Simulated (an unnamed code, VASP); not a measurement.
## AlCu in VASP and in the unnamed code

```
Cu Al
1.0
     0.00000    2.39343    2.39343
     2.39343    0.00000    2.39343
     2.39343    2.39343    0.00000
Cu Al
1 1
Direct
  0.00000 0.00000 0.00000
  0.50000 0.50000 0.50000
```

Change from the starting cell: volume scaled by 0.88, PAW files.

Alike in both runs: task single point; functional r2SCAN; k mesh 13 × 13 × 13; occupations fermi-dirac, width 0.08 eV; no spin polarisation.

|  | VASP | unnamed code |
| --- | --- | --- |
| version | VASP 6.6.1 | unnamed code |
| potentials or method | VASP PAW PBE potentials, release 64 (Cu, Al) | PAW with the unnamed code's default frozen-core files, scalar-relativistic |
| plane-wave cutoff (eV) | 520 | 500 |
| valence electrons in the cell | 14 | 22 |

|  | VASP | unnamed code | unnamed code less VASP |
| --- | --- | --- | --- |
| pressure (GPa) | 14.7 | 14.9 | +0.19 |

VASP's potentials were made for PBE, not for r2SCAN. With one functional, cell and mesh, what is left measures potentials, basis and numerics. VASP's potentials hold 14 valence electrons a cell and the unnamed code's 22, so a difference there can come from the potentials and not from the codes.

How long it took:

- unnamed code: 6.1 s of wall time on 1 thread of an Arm Neoverse V2, started by `dft run input.yaml --threads 1 --pin off --max-ram 2048MiB --backend cpu --events-out ev --progress --plain --runs-dir out`.

Each run was timed once on a host shared with other jobs, which can slow it. A run may also have computed things that aren't shown. The unnamed code was a development build. These times show the scale of the cost.
